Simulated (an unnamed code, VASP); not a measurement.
## Si8O: VASP beside the unnamed code

INCAR

```
SYSTEM = Si8O
PREC = Accurate
ENCUT = 520
EDIFF = 1E-6
ISMEAR = 0
SIGMA = 0.05
LREAL = .FALSE.
LASPH = .TRUE.
NELM = 150
ALGO = Normal
ISIF = 2
LWAVE = .FALSE.
LCHARG = .FALSE.
ISPIN = 2
MAGMOM = 0 0 0 0 0 0 0 0 2
LORBIT = 11
LDIPOL = .TRUE.
IDIPOL = 3
DIPOL = 0.5 0.5 0.313
GGA = PE
IVDW = 12
NBANDS = 33
```

The input KPOINTS:

```
Automatic mesh
0
G
  7 4 1
  0 0 0
```

The input POSCAR:

```
Si8O
1.0
    3.8155170209      0.0000000000      0.0000000000
    0.0000000000      6.3129357835      0.0000000000
    0.0000000000      0.0000000000     21.3318711348
Si O
8 1
Direct
    0.0000000000      0.9369021389      0.1875128522
    0.0000000000      0.5630978611      0.1875128522
    0.5000000000      0.4369021389      0.2391466205
    0.5000000000      0.0630978611      0.2391466205
    0.5000000000      0.9332664455      0.3430438269
    0.5000000000      0.5667335545      0.3430438269
    0.0000000000      0.4266292811      0.3858954089
    0.0000000000      0.0733707189      0.3858954089
    0.1666666667      0.5932959478      0.5030909416
```

Input for the unnamed code:

```yaml
crystal:
  lattice:
    - [3.8155170209, 0.0, 0.0]
    - [0.0, 6.3129357835, 0.0]
    - [0.0, 0.0, 21.3318711348]
  atoms:
    - { symbol: Si, position: [0.0, 0.9369021389, 0.1875128522] }
    - { symbol: Si, position: [0.0, 0.5630978611, 0.1875128522] }
    - { symbol: Si, position: [0.5, 0.4369021389, 0.2391466205] }
    - { symbol: Si, position: [0.5, 0.0630978611, 0.2391466205] }
    - { symbol: Si, position: [0.5, 0.9332664455, 0.3430438269] }
    - { symbol: Si, position: [0.5, 0.5667335545, 0.3430438269] }
    - { symbol: Si, position: [0.0, 0.4266292811, 0.3858954089] }
    - { symbol: Si, position: [0.0, 0.0733707189, 0.3858954089] }
    - { symbol: O, position: [0.1666666667, 0.5932959478, 0.5030909416], spin: 2.0 }
basis:
  ecutwfc: 420
kpoints:
  mp_grid: { grid: [7, 4, 1] }
hamiltonian:
  xc: pbe
  pseudopotentials: { kind: paw, paw: { folder: soft_1 } }
  dispersion: d3bj
scf:
  occupations: { method: gaussian, width: 0.05 }
output:
  forces: true
  eigenvalues: true
  populations: true
magnetization:
  spin_polarized: true
efield:
  axis: 3
  dipole_correction: true
  ramp_width: 0.04
```

Alike in both runs: task single point; functional PBE; dispersion D3(BJ); k mesh 7 × 4 × 1; occupations gaussian, width 0.05 eV; collinear spin.

|  | VASP | unnamed code |
| --- | --- | --- |
| version | VASP 6.6.1 | unnamed code |
| potentials or method | VASP PAW PBE potentials, release 64 (Si, O) | scalar-relativistic, plane waves, PAW |
| plane-wave cutoff (eV) | 520 | 420 |
| valence electrons in the cell | 38 | 38 |

The unnamed code gave:

- gap on the k mesh at the Fermi level (eV): none
- rms of the force components (eV/Å): 0.561
- net moment per atom (μB): 0.17
- size of the moment on the site where the two differ most (μB): 1.45

**Question.** Estimate VASP's values.

**Answer.** gap on the k mesh at the Fermi level (eV): none; rms of the force components (eV/Å): 0.560; net moment per atom (μB): 0.17; size of the moment on the site where the two differ most (μB): 1.18.

Site moments also hang on the region over which each program counts them. Atom by atom the forces differ by 0.002 eV/Å (rms over components). A gap of «none» marks a metal or a gap that the smearing closes.

Cost of the runs:

- unnamed code: 171 s of wall time on 1 thread of an Arm Neoverse V1, started by `dft run input.yaml --threads 1 --pin off --max-ram 3072MiB --backend cpu --events-out ev --progress --plain --runs-dir out`.

Each time is that of a single run on a host shared with other jobs, which can slow it. A run may also have computed things that aren't shown. The unnamed code was a development build. These times show the scale of the cost.
